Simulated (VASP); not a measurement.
# BiTe (I4/mmm) in VASP: single point with PBE

Aim: the single point of BiTe with PBE.

All numbers are computed with VASP 6.6.1; they aren't measurements. Logs are shortened: lines on timing, memory, paths and dates and some standing lists are left out, and cuts for length are marked.

## Step 1: The cell of the first run

It takes space group I4/mmm (No. 139, tetragonal). The conventional cell has a = 4.941 Å, b = 4.941 Å, c = 6.729 Å, α = 90.00°, β = 90.00°, γ = 90.00°. Within 4.4 Å of Bi (site symmetry 4/mmm) lie 6 Te at 3.36 to 3.49 Å. Within 4.4 Å of Te (site symmetry 4/mmm) lie 6 Bi at 3.36 to 3.49 Å.

## Step 2: Single point, PBE (strain +0.080 along x and y, +0.040 along z)

INCAR reads:

```
PREC = Accurate
ENCUT = 500
EDIFF = 1E-6
ISMEAR = 0
SIGMA = 0.15
LREAL = F
LASPH = T
NELM = 120
ALGO = Normal
ISIF = 2
LWAVE = F
LCHARG = F
GGA = PE
NBANDS = 18
GGA_COMPAT = F
```

KPOINTS reads:

```
Automatic mesh
0
Gamma
  14 14 14
```

POSCAR reads:

```
BiTe
1.0
    0.0000000000      3.4938000000      3.3644000000
    3.4938000000      0.0000000000      3.3644000000
    3.4938000000      3.4938000000      0.0000000000
Bi Te
1 1
Direct
    0.0000000000      0.0000000000      0.0000000000
    0.5000000000      0.5000000000      0.5000000000
```

Potentials or basis: VASP PAW PBE potentials, release 64 (Bi_d, Te).

Run with:

```console
$ cat potpaw_PBE.64/Bi_d/POTCAR potpaw_PBE.64/Te/POTCAR > POTCAR
$ mpirun -np 1 vasp_std > vasp.out
```

OUTCAR:

```text
PREC = Accurate
   ENCUT = 500
   EDIFF = 1E-6
   ISMEAR = 0
   LREAL = F
   LASPH = T
   NELM = 120
   ISIF = 2
   GGA = PE

 ion  position               nearest neighbor table
   1  0.000  0.000  0.000-   2 3.36   2 3.36   2 3.49   2 3.49   2 3.49   2 3.49
   2  0.500  0.500  0.500-   1 3.36   1 3.36   1 3.49   1 3.49   1 3.49   1 3.49

  LATTYP: Found a body centered tetragonal cell.
 ALAT       =     4.9409793442
 C/A-ratio  =     1.3618352823

  Lattice vectors:

 A1 = (   0.0000000000,  -3.4938000000,  -3.3644000000)
 A2 = (   0.0000000000,   3.4938000000,  -3.3644000000)
 A3 = (   3.4938000000,   0.0000000000,   3.3644000000)

Analysis of symmetry for initial positions (statically):
=====================================================================
 Subroutine PRICEL returns:
 Original cell was already a primitive cell.

 Routine SETGRP: Setting up the symmetry group for a
 body centered tetragonal supercell.

 Subroutine GETGRP returns: Found 16 space group operations
 (whereof 16 operations were pure point group operations)
 out of a pool of 16 trial point group operations.

The static configuration has the point symmetry D_4h.

Analysis of symmetry for dynamics (positions and initial velocities):
=====================================================================
 Subroutine PRICEL returns:
 Original cell was already a primitive cell.

 Routine SETGRP: Setting up the symmetry group for a
 body centered tetragonal supercell.

 Subroutine GETGRP returns: Found 16 space group operations
 (whereof 16 operations were pure point group operations)
 out of a pool of 16 trial point group operations.

The dynamic configuration has the point symmetry D_4h.

 Subroutine INISYM returns: Found 16 space group operations
 (whereof 16 operations are pure point group operations),
 and found     1 'primitive' translations

----------------------------------------------------------------------------------------

                                     Primitive cell

  volume of cell :      82.1360

  direct lattice vectors                    reciprocal lattice vectors
     0.000000000  3.493800000  3.364400000    -0.143110653  0.143110653  0.148614909
     3.493800000  0.000000000  3.364400000     0.143110653 -0.143110653  0.148614909
     3.493800000  3.493800000  0.000000000     0.143110653  0.143110653 -0.148614909

  length of vectors
     4.850342854  4.850342854  4.940979344     0.251093029  0.251093029  0.251093029

  position of ions in fractional coordinates (direct lattice)
     0.000000000  0.000000000  0.000000000
     0.500000000  0.500000000  0.500000000

  ion indices of the primitive-cell ions
   primitive index   ion index
                 1           1
                 2           2

----------------------------------------------------------------------------------------

 KPOINTS: Automatic mesh

Automatic generation of k-mesh.
 Grid dimensions read from file:
 generate k-points for:   14   14   14

 Generating k-lattice:

  Cartesian coordinates                     Fractional coordinates (reciprocal lattice)
    -0.010222190  0.010222190  0.010615351     0.071428571 -0.000000000  0.000000000
     0.010222190 -0.010222190  0.010615351    -0.000000000  0.071428571  0.000000000
     0.010222190  0.010222190 -0.010615351     0.000000000  0.000000000  0.071428571

  Length of vectors
     0.017935216  0.017935216  0.017935216

  Shift w.r.t. Gamma in fractional coordinates (k-lattice)
     0.000000000  0.000000000  0.000000000

 Subroutine IBZKPT returns following result:
 ===========================================

 Found    244 irreducible k-points:

 Following reciprocal coordinates:
            Coordinates               Weight
  0.000000  0.000000  0.000000      1.000000
  0.071429 -0.000000  0.000000      8.000000
  0.142857 -0.000000  0.000000      8.000000
  0.214286  0.000000  0.000000      8.000000
  0.285714  0.000000  0.000000      8.000000
  0.357143  0.000000  0.000000      8.000000
[... 16 lines left out ...]
  0.214286  0.142857  0.000000      8.000000
  0.285714  0.142857  0.000000      8.000000
 [... further k-points ...]
   k-points           NKPTS =    244   k-points in BZ     NKDIM =    244   number of bands    NBANDS=     18
   number of dos      NEDOS =    301   number of ions     NIONS =      2
   total plane-waves  NPLWV =  46656
   dimension x,y,z NGX =    36 NGY =   36 NGZ =   36
   dimension x,y,z NGXF=    72 NGYF=   72 NGZF=   72
   ions per type =               1   1
   NGX,Y,Z   is equivalent  to a cutoff of  12.34, 12.34, 12.11 a.u.
   NGXF,Y,Z  is equivalent  to a cutoff of  24.68, 24.68, 24.23 a.u.
 SYSTEM =  unknown system
   PREC   = accura    normal or accurate (medium, high low for compatibility)
   ISTART =      0    job   : 0-new  1-cont  2-samecut
   ICHARG =      2    charge: 1-file 2-atom 10-const
   ISPIN  =      1    spin polarized calculation?
   LNONCOLLINEAR =      F non collinear calculations
   LSORBIT =      F    spin-orbit coupling
   LASPH  =      T    aspherical Exc in radial PAW
   ENCUT  =  500.0 eV  36.75 Ry    6.06 a.u.   8.84  8.84  9.01*2*pi/ulx,y,z
   NELM   =    120;   NELMIN=  2; NELMDL= -5     # of ELM steps
   EDIFF  = 0.1E-05   stopping-criterion for ELM
   LREAL  =      F    real-space projection
   EDIFFG = 0.1E-04   stopping-criterion for IOM
   NSW    =      0    number of steps for IOM
   IBRION =     -1    ionic relax: 0-MD 1-quasi-New 2-CG
   NFREE  =      0    steps in history (QN), initial steepest desc. (CG)
   ISIF   =      2    stress and relaxation
   ISYM   =      2    0-nonsym 1-usesym 2-fastsym
   POTIM  = 0.5000    time-step for ionic-motion
   TEBEG  =    0.0;   TEEND  =   0.0 temperature during run
   PSTRESS=    0.0 pullay stress
   NELECT =      21.0000    total number of electrons
   NUPDOWN=      -1.0000    fix difference up-down
   EMIN   =  10.00;   EMAX   =-10.00  energy-range for DOS
   EFERMI =   0.00;   METHOD = LEGACY
   ISMEAR =     0;   SIGMA  =   0.15  broadening in eV -4-tet -1-fermi 0-gaus
   EFERMI_NEDOS =   21; number of points for ismear=-14 and -15
   IALGO  =     38    algorithm
   IMIX   =      4    mixing-type and parameters
     AMIX     =   0.40;   BMIX     =  1.00
     AMIX_MAG =   1.60;   BMIX_MAG =  1.00
  volume/ion in A,a.u.               =      41.07       277.14
  Fermi-wavevector in a.u.,A,eV,Ry     =   1.039051  1.963521 14.689205  1.079626
  Thomas-Fermi vector in A             =   2.173563
   LORBIT       =      0    0 simple, 1 ext, 2 COOP (PROOUT), +10 PAW based schemes
   GGA     = PE    functional components
   LHFCALC =     F    Hartree Fock is set to
   AEXX    =    0.0000 exact exchange contribution
   IVDW    =     0    specifies the selected vdW correction
   LEPSILON=     F    determine dielectric tensor
   LRPA    =     F    only Hartree local field effects (RPA)
 non-spin polarized calculation
 Gauss-broadening in eV      SIGMA  =   0.15
  energy-cutoff  :      500.00
  volume of cell :       82.14
 maximum number of plane-waves:      2104
   NGX = 17   NGY = 17   NGZ = 17

 number of electron      20.9999999 magnetization

 Free energy of the ion-electron system (eV)
  ---------------------------------------------------
  ext. energy  EPLUGINS =         0.00000000
  ---------------------------------------------------
  free energy    TOTEN  =        -6.90290531 eV

  energy without entropy =       -6.88186946  energy(sigma->0) =       -6.89238738

 E-fermi :   4.5060     XC(G=0):  -8.5949

 val. band max:        4.5055100803   @ k =   0.1429   0.0000   0.1429
 cond. band min:       4.5082822037   @ k =  -0.2143  -0.0000   0.1429
 fundamental gap:      0.0027721234
 Fermi energy:         4.5059653038

 k-point     1 :       0.0000    0.0000    0.0000
  band No.  band energies     occupation
      1     -18.6321      2.00000
      2     -18.6321      2.00000
      3     -18.6314      2.00000
      4     -18.6222      2.00000
      5     -18.6173      2.00000
      6      -7.8591      2.00000
[... 10 lines left out ...]
     17       9.6934      0.00000
     18      10.8445      0.00000

 k-point     2 :       0.0714   -0.0000    0.0000
  band No.  band energies     occupation
      1     -18.6320      2.00000
      2     -18.6319      2.00000
      3     -18.6315      2.00000
      4     -18.6221      2.00000
      5     -18.6173      2.00000
      6      -7.8246      2.00000
[... 10 lines left out ...]
     17       9.9589      0.00000
     18      11.0411      0.00000

 k-point     3 :       0.1429   -0.0000    0.0000
  band No.  band energies     occupation
      1     -18.6319      2.00000
      2     -18.6316      2.00000
      3     -18.6315      2.00000
      4     -18.6219      2.00000
      5     -18.6173      2.00000
      6      -7.7215      2.00000
[... 10 lines left out ...]
     17      10.6264      0.00000
     18      11.5790      0.00000

 k-point     4 :       0.2143    0.0000    0.0000
  band No.  band energies     occupation
      1     -18.6321      2.00000
      2     -18.6312      2.00000
      3     -18.6312      2.00000
      4     -18.6217      2.00000
      5     -18.6173      2.00000
      6      -7.5520      2.00000
[... 375 lines left out ...]
      4     -18.6224      2.00000
      5     -18.6169      2.00000
      6      -7.6557      2.00000
[... 10 lines left out ...]
     17      10.2246      0.00000
     18      11.0550      0.00000

 k-point    23 :       0.2143    0.1429    0.0000
  band No.  band energies     occupation
      1     -18.6327      2.00000
      2     -18.6308      2.00000
      3     -18.6308      2.00000
      4     -18.6225      2.00000
      5     -18.6167      2.00000
      6      -7.5240      2.00000
[... 10 lines left out ...]
     17      10.6744      0.00000
     18      11.3561      0.00000

 k-point    24 :       0.2857    0.1429    0.0000
  band No.  band energies     occupation
      1     -18.6331      2.00000
      2     -18.6304      2.00000
      3     -18.6303      2.00000
      4     -18.6224      2.00000
      5     -18.6166      2.00000
      6      -7.3300      2.00000
[... 10 lines left out ...]
     17      11.2652      0.00000
     18      11.9881      0.00000

 [... further k-points ...]

------------------------ aborting loop because EDIFF is reached ----------------------------------------

  FORCE on cell =-STRESS in cart. coord.  units (eV):
  Direction    XX          YY          ZZ          XY          YZ          ZX
  --------------------------------------------------------------------------------------
  -------------------------------------------------------------------------------------
  Total       -3.0064026     -3.0064026     -2.3260658      0.0000000      0.0000000      0.0000000
  in kB      -58.6440594    -58.6440594    -45.3731443      0.0000000      0.0000000      0.0000000
  external PRESSURE =     -54.2204210 kB  Pullay stress =       0.0000000 kB

 VOLUME and BASIS-vectors are now :
 -----------------------------------------------------------------------------
  energy-cutoff  :      500.00
  volume of cell :       82.14
      direct lattice vectors                 reciprocal lattice vectors
     0.000000000  3.493800000  3.364400000    -0.143110653  0.143110653  0.148614909
     3.493800000  0.000000000  3.364400000     0.143110653 -0.143110653  0.148614909
     3.493800000  3.493800000  0.000000000     0.143110653  0.143110653 -0.148614909

 POSITION                                       TOTAL-FORCE (eV/Angst)
 -----------------------------------------------------------------------------------
      0.00000      0.00000      0.00000         0.000000     -0.000000      0.000000
      3.49380      3.49380      3.36440        -0.000000      0.000000     -0.000000
 -----------------------------------------------------------------------------------
    total drift:                               -0.000000      0.000000      0.000000

  FREE ENERGIE OF THE ION-ELECTRON SYSTEM (eV)
  ---------------------------------------------------
  free  energy   TOTEN  =        -6.9029053102 eV

  energy  without entropy=       -6.8818694552  energy(sigma->0) =       -6.89238738
```

It took 3.8 min on 1 thread of Intel Xeon 8481C, shared host; peak memory 0.46 GiB.

Results:

- Free energy: -6.9029 eV
- Pressure: -5.4 GPa
- Band gap on the k mesh: zero (an odd number of electrons rules out a gap without spin polarisation)

Caveat: the cell differs from its parent crystal (strain +0.080 along x and y, +0.040 along z); the cell stands under tension; spin-orbit coupling is left out, which moves the levels of the heavy elements; an odd number of electrons without spin polarisation forces a metal; a magnetic or distorted state may lie lower.
